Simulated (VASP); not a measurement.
A run of VASP 6.6.1 is set up as follows.

Contents of INCAR:

```
SYSTEM = B3Cl2
  ALGO = Fast
  EDIFF = 1E-7
  ENCUT = 520
  GGA = PE
  ISIF = 2
  ISMEAR = 0
  LASPH = .True.
  LCHARG = .False.
  LREAL = .False.
  LWAVE = .False.
  NBANDS = 20
  NELM = 100
  PREC = Accurate
  SIGMA = 0.1
```

Contents of KPOINTS:

```
k-points
0
Gamma
  14 14 4
  0 0 0
```

File POSCAR:

```
B3Cl2
1.0
    1.5885833082     -2.8139746805      0.0000000000
    1.5885833082      2.8139746805      0.0000000000
    0.0000000000      0.0000000000      9.6470047381
B Cl
3 2
Direct
    0.5000000000      0.0000000000      0.0000000000
    0.0000000000      0.5000000000      0.0000000000
    0.5000000000      0.5000000000      0.5000000000
    0.5000000000      0.5000000000      0.6725434096
    0.5000000000      0.5000000000      0.3274565904
```

Potentials or basis: VASP PAW PBE potentials, release 64 (B, Cl).

Launch:

```sh
$ cat potpaw_PBE.64/B/POTCAR potpaw_PBE.64/Cl/POTCAR > POTCAR
$ mpirun -np 1 vasp_std > vasp.out
```

**Question.** What does it give for the pressure?

**Answer.** -0.3 GPa.

**Question.** Estimate the band gap on the k mesh.

**Answer.** Zero (an odd number of electrons rules out a gap without spin polarisation).

**Question.** Estimate the largest force.

**Answer.** 0.100 eV/Å.

Stress tensor (GPa, compression positive):
```
-0.11  0.00  0.00
 0.00 -0.10  0.00
 0.00  0.00 -0.66
```

Caveat: this functional lacks dispersion, which binds layers or chains, so the pressure and a relaxed spacing across them are unreliable; an odd number of electrons without spin polarisation forces a metal; a magnetic or distorted state may lie lower.

The PBE single point behind this (5 atoms in its input) took 8.7 min of wall time on one MPI rank of AMD EPYC 9755. The host was shared with other jobs.
